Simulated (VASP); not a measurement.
# V4Cu3AgO12 (Im-3) in VASP: electric field gradients with PBE

Aim: the electric field gradients of V4Cu3AgO12 with PBE.

All numbers are computed with VASP 6.6.1; they aren't measurements. Logs are shortened: lines on timing, memory, paths and dates and some standing lists are left out, and cuts for length are marked.

## (1) The cell of the first run

The structure is cubic, space group Im-3 (No. 204). Conventional cell: a = 7.279 Å, b = 7.279 Å, c = 7.279 Å, α = 90.00°, β = 90.00°, γ = 90.00°. V (site symmetry -3) has 6 O at 1.92 Å within 2.5 Å. Cu (site symmetry mmm) has 8 O at 1.96 to 2.66 Å within 2.7 Å. Within 3.7 Å of Ag (site symmetry m-3) lie 12 O at 2.63 Å and 8 V at 3.15 Å and 6 Cu at 3.64 Å. O (site symmetry m) has 2 V at 1.92 Å and 1 Cu at 1.96 Å within 2.5 Å.

## (2) Electric field gradients, PBE

Contents of INCAR:

```
SYSTEM = V4Cu3AgO12
PREC     = Accurate       ! precision mode
ENCUT    = 520            ! plane-wave cutoff, eV
EDIFF    = 1E-8           ! SCF threshold, eV
ISMEAR   = -1             ! smearing method
SIGMA    = 0.05           ! smearing width, eV
LREAL    = .FALSE.        ! projectors in reciprocal space
LASPH    = .TRUE.         ! aspherical terms in the spheres
NELM     = 120            ! most SCF steps
ALGO     = Normal         ! electronic algorithm
ISIF     = 2              ! what is computed and relaxed
LWAVE    = .FALSE.        ! write WAVECAR
LCHARG   = .FALSE.        ! write CHGCAR
GGA      = PE             ! functional
LEFG     = .TRUE.       
NBANDS   = 100            ! bands
GGA_COMPAT= .FALSE.
```

Contents of KPOINTS:

```
Automatic mesh
0
G
  7 7 7
  0 0 0
```

Contents of POSCAR:

```
V4Cu3AgO12
1.0
   -3.6395200000      3.6395200000      3.6395200000
    3.6395200000     -3.6395200000      3.6395200000
    3.6395200000      3.6395200000     -3.6395200000
V Cu Ag O
4 3 1 12
Direct
    0.5000000000      0.5000000000      0.5000000000
    0.0000000000      0.0000000000      0.5000000000
    0.5000000000      0.0000000000      0.0000000000
    0.0000000000      0.5000000000      0.0000000000
    0.0000000000      0.5000000000      0.5000000000
    0.5000000000      0.0000000000      0.5000000000
    0.5000000000      0.5000000000      0.0000000000
    0.0000000000      0.0000000000      0.0000000000
    0.1889000000      0.3088000000      0.4977000000
    0.8111000000      0.6912000000      0.5023000000
    0.8111000000      0.3088000000      0.1199000000
    0.1889000000      0.6912000000      0.8801000000
    0.4977000000      0.1889000000      0.3088000000
    0.5023000000      0.8111000000      0.6912000000
    0.1199000000      0.8111000000      0.3088000000
    0.8801000000      0.1889000000      0.6912000000
    0.3088000000      0.4977000000      0.1889000000
    0.6912000000      0.5023000000      0.8111000000
    0.3088000000      0.1199000000      0.8111000000
    0.6912000000      0.8801000000      0.1889000000
```

Potentials or basis: VASP PAW PBE potentials, release 64 (V_sv, Cu, Ag, O).

The run is started by

```sh
> cat potpaw_PBE.64/V_sv/POTCAR potpaw_PBE.64/Cu/POTCAR potpaw_PBE.64/Ag/POTCAR potpaw_PBE.64/O/POTCAR > POTCAR
> mpirun -np 1 vasp_std > vasp.out
```

OUTCAR:

```text
SYSTEM = V4Cu3AgO12
   PREC = Accurate
   ENCUT = 520
   EDIFF = 1E-8
   ISMEAR = -1
   LREAL = .FALSE.
   LASPH = .TRUE.
   NELM = 120
   ISIF = 2
   GGA = PE

 ion  position               nearest neighbor table
   1  0.500  0.500  0.500-   9 1.92  10 1.92  13 1.92  14 1.92  17 1.92  18 1.92   8 3.15   8 3.15

   2  0.000  0.000  0.500-   9 1.92  10 1.92  15 1.92  16 1.92  19 1.92  20 1.92   8 3.15   8 3.15

   3  0.500  0.000  0.000-  13 1.92  14 1.92  19 1.92  20 1.92  11 1.92  12 1.92   8 3.15   8 3.15

   4  0.000  0.500  0.000-  17 1.92  18 1.92  15 1.92  16 1.92  11 1.92  12 1.92   8 3.15   8 3.15

   5  0.000  0.500  0.500-   9 1.96  10 1.96  11 1.96  12 1.96
   6  0.500  0.000  0.500-  13 1.96  14 1.96  15 1.96  16 1.96
   7  0.500  0.500  0.000-  17 1.96  18 1.96  19 1.96  20 1.96
   8  0.000  0.000  0.000-  15 2.63  16 2.63  19 2.63  20 2.63  11 2.63  12 2.63   9 2.63  10 2.63
                            13 2.63  14 2.63  17 2.63  18 2.63   1 3.15   2 3.15   3 3.15   4 3.15
   9  0.189  0.309  0.498-   2 1.92   1 1.92   5 1.96   8 2.63
  10  0.811  0.691  0.502-   2 1.92   1 1.92   5 1.96   8 2.63
  11  0.811  0.309  0.120-   3 1.92   4 1.92   5 1.96   8 2.63
  12  0.189  0.691  0.880-   3 1.92   4 1.92   5 1.96   8 2.63
  13  0.498  0.189  0.309-   3 1.92   1 1.92   6 1.96   8 2.63
  14  0.502  0.811  0.691-   3 1.92   1 1.92   6 1.96   8 2.63
  15  0.120  0.811  0.309-   2 1.92   4 1.92   6 1.96   8 2.63
  16  0.880  0.189  0.691-   2 1.92   4 1.92   6 1.96   8 2.63
  17  0.309  0.498  0.189-   4 1.92   1 1.92   7 1.96   8 2.63
  18  0.691  0.502  0.811-   4 1.92   1 1.92   7 1.96   8 2.63
  19  0.309  0.120  0.811-   3 1.92   2 1.92   7 1.96   8 2.63
  20  0.691  0.880  0.189-   3 1.92   2 1.92   7 1.96   8 2.63

  LATTYP: Found a body centered cubic cell.
 ALAT       =     7.2790400000

  Lattice vectors:

 A1 = (  -3.6395200000,   3.6395200000,   3.6395200000)
 A2 = (   3.6395200000,  -3.6395200000,   3.6395200000)
 A3 = (   3.6395200000,   3.6395200000,  -3.6395200000)

Analysis of symmetry for initial positions (statically):
=====================================================================
 Subroutine PRICEL returns:
 Original cell was already a primitive cell.

 Routine SETGRP: Setting up the symmetry group for a
 body centered cubic supercell.

 Subroutine GETGRP returns: Found 24 space group operations
 (whereof 24 operations were pure point group operations)
[... 2586 lines left out ...]
  --------------------------------------------------------------------------------------
  -------------------------------------------------------------------------------------
  Total        4.0682450      4.0682450      4.0682450     -0.0000000     -0.0000000      0.0000000
  in kB       33.8006738     33.8006738     33.8006738     -0.0000000     -0.0000000      0.0000000
  external PRESSURE =      33.8006738 kB  Pullay stress =       0.0000000 kB

 VOLUME and BASIS-vectors are now :
 -----------------------------------------------------------------------------
  energy-cutoff  :      520.00
  volume of cell :      192.84
      direct lattice vectors                 reciprocal lattice vectors
    -3.639520000  3.639520000  3.639520000     0.000000000  0.137380754  0.137380754
     3.639520000 -3.639520000  3.639520000     0.137380754  0.000000000  0.137380754
     3.639520000  3.639520000 -3.639520000     0.137380754  0.137380754  0.000000000

 POSITION                                       TOTAL-FORCE (eV/Angst)
 -----------------------------------------------------------------------------------
      1.81976      1.81976      1.81976         0.000000     -0.000000     -0.000000
      1.81976      1.81976     -1.81976         0.000000     -0.000000     -0.000000
     -1.81976      1.81976      1.81976         0.000000     -0.000000     -0.000000
      1.81976     -1.81976      1.81976         0.000000     -0.000000     -0.000000
      3.63952      0.00000      0.00000         0.000000     -0.000000     -0.000000
      0.00000      3.63952      0.00000         0.000000     -0.000000     -0.000000
[... 12 lines left out ...]
      2.26451      3.63952     -1.39175         0.085203      0.000000     -0.336240
      1.37501      0.00000      5.03127        -0.085203     -0.000000      0.336240
 -----------------------------------------------------------------------------------
    total drift:                                0.000000      0.000000     -0.000000

  FREE ENERGIE OF THE ION-ELECTRON SYSTEM (eV)
  ---------------------------------------------------
  free  energy   TOTEN  =      -141.7951892151 eV

  energy  without entropy=     -141.7378750442  energy(sigma->0) =     -141.76653213

 Electric field gradients (V/A^2)
---------------------------------------------------------------------
 ion       V_xx      V_yy      V_zz      V_xy      V_xz      V_yz
---------------------------------------------------------------------
   1      -0.000    -0.000    -0.000    11.657    11.657    11.657
   2       0.000     0.000    -0.000    11.658   -11.651   -11.651
   3      -0.000     0.000     0.000   -11.651   -11.651    11.658
   4       0.000    -0.000     0.000   -11.651    11.658   -11.651
   5      40.132    22.697   -62.829    -0.008    -0.008    -0.008
   6     -62.829    40.132    22.697    -0.008    -0.008    -0.008
[... 12 lines left out ...]
  19      -4.833     3.273     1.560    -0.001    26.444    -0.001
  20      -4.833     3.273     1.560    -0.001    26.444    -0.001
---------------------------------------------------------------------

 Electric field gradients after diagonalization (V/A^2)
 (convention: |V_zz| > |V_xx| > |V_yy|)
----------------------------------------------------------------------
 ion       V_xx      V_yy      V_zz     asymmetry (V_yy - V_xx)/ V_zz
----------------------------------------------------------------------
   1     -11.657   -11.657    23.313       0.000
   2     -11.658   -11.649    23.307       0.000
   3     -11.658   -11.649    23.307       0.000
   4     -11.658   -11.649    23.307       0.000
   5      40.132    22.697   -62.829       0.277
   6      40.132    22.697   -62.829       0.277
[... 12 lines left out ...]
  19      25.000     3.273   -28.274       0.768
  20      25.000     3.273   -28.274       0.768
----------------------------------------------------------------------

           NMR quadrupolar parameters

 Cq : quadrupolar parameter    Cq=e*Q*V_zz/h
 eta: asymmetry parameters     (V_yy - V_xx)/ V_zz
 Q  : nuclear electric quadrupole moment in mb (millibarn)
----------------------------------------------------------------------
 ion       Cq(MHz)       eta       Q (mb)
----------------------------------------------------------------------
   1       0.056       0.000       1.000
   2       0.056       0.000       1.000
   3       0.056       0.000       1.000
   4       0.056       0.000       1.000
   5      -0.152       0.277       1.000
   6      -0.152       0.277       1.000
[... 12 lines left out ...]
  19      -0.068       0.768       1.000
  20      -0.068       0.768       1.000
----------------------------------------------------------------------
```

stdout:

```text
POSCAR found type information on POSCAR V CuAgO
 POSCAR found :  4 types and      20 ions
 scaLAPACK will be used
 -----------------------------------------------------------------------------
|                                                                             |
|                                                                             |
|     You have a (more or less) 'large supercell' and for larger cells it     |
|     might be more efficient to use real-space projection operators.         |
|     Therefore, try LREAL= Auto in the INCAR file.                           |
|     Mind: For very accurate calculation, you might also keep the            |
|     reciprocal projection scheme (i.e. LREAL=.FALSE.).                      |
|                                                                             |
 -----------------------------------------------------------------------------

 LDA part: xc-table for (Slater+PW92), standard interpolation
 POSCAR, INCAR and KPOINTS ok, starting setup
 FFT: planning ... GRIDC
 FFT: planning ... GRID_SOFT
 FFT: planning ... GRID
 WAVECAR not read
 entering main loop
ion   1

ion   2

ion   3

ion   4

ion   5

ion   6

ion   7

ion   8

ion   9

ion  10

ion  11

ion  12

ion  13

ion  14

ion  15

ion  16

ion  17

ion  18

ion  19

ion  20
```

Run time: 41 min. Hardware: 1 thread of Intel Xeon 8259CL, shared host; peak memory 0.57 GiB.

Results:

```yaml
Free_energy: -141.7952 eV
Pressure: 3.4 GPa
Largest_force: 0.347 eV/Å
Band_gap_on_the_k_mesh: zero (bands 84 and 85 overlap by 0.23 eV)
Largest_electric_field_gradient_by_atom: V +23.3; Cu -62.8; Ag +0.0; O -28.3 V/Å²
```

Forces on the atoms (eV/Å):
```
V    0.000  0.000  0.000
V    0.000  0.000  0.000
V    0.000  0.000  0.000
V    0.000  0.000  0.000
Cu   0.000  0.000  0.000
Cu   0.000  0.000  0.000
Cu   0.000  0.000  0.000
Ag   0.000  0.000  0.000
O   -0.336 -0.085  0.000
O    0.336  0.085  0.000
O   -0.336  0.085  0.000
O    0.336 -0.085  0.000
O    0.000 -0.336 -0.085
O    0.000  0.336  0.085
O    0.000 -0.336  0.085
O    0.000  0.336 -0.085
O   -0.085  0.000 -0.336
O    0.085  0.000  0.336
O    0.085  0.000 -0.336
O   -0.085  0.000  0.336
```

Levels at points of the mesh, in eV from the Fermi level:
```csv
k point,band 81,band 82,band 83,band 84,band 85,band 86,band 87,band 88
"(0.00, 0.00, 0.00)",-0.81,-0.81,-0.50,-0.50,-0.12,-0.12,-0.12,1.08
```

Electric field gradients, principal values (V/Å²):
```csv
atom,least,middle,greatest (by size)
1 V,-11.657,-11.657,23.313
2 V,-11.649,-11.658,23.307
3 V,-11.649,-11.658,23.307
4 V,-11.649,-11.658,23.307
5 Cu,22.697,40.132,-62.829
6 Cu,22.697,40.132,-62.829
7 Cu,22.697,40.132,-62.829
8 Ag,-0.001,-0.001,0.002
9 O,3.273,25.002,-28.276
10 O,3.273,25.002,-28.276
11 O,3.273,25.000,-28.274
12 O,3.273,25.000,-28.274
13 O,3.273,25.002,-28.276
14 O,3.273,25.002,-28.276
15 O,3.273,25.000,-28.274
16 O,3.273,25.000,-28.274
17 O,3.273,25.002,-28.276
18 O,3.273,25.002,-28.276
19 O,3.273,25.000,-28.274
20 O,3.273,25.000,-28.274
```

Caveat: the cell stands under pressure; without QUAD_EFG the Cq values of the log hold for a quadrupole moment of 1 mb, not for the nuclei; the run has no spin polarisation; semilocal functionals often make such compounds metallic where correlation or magnetic order opens a gap, which also shifts bond lengths. With open d or f shells a metallic result of PBE can be an artefact of self-interaction; +U or a hybrid may open a gap.
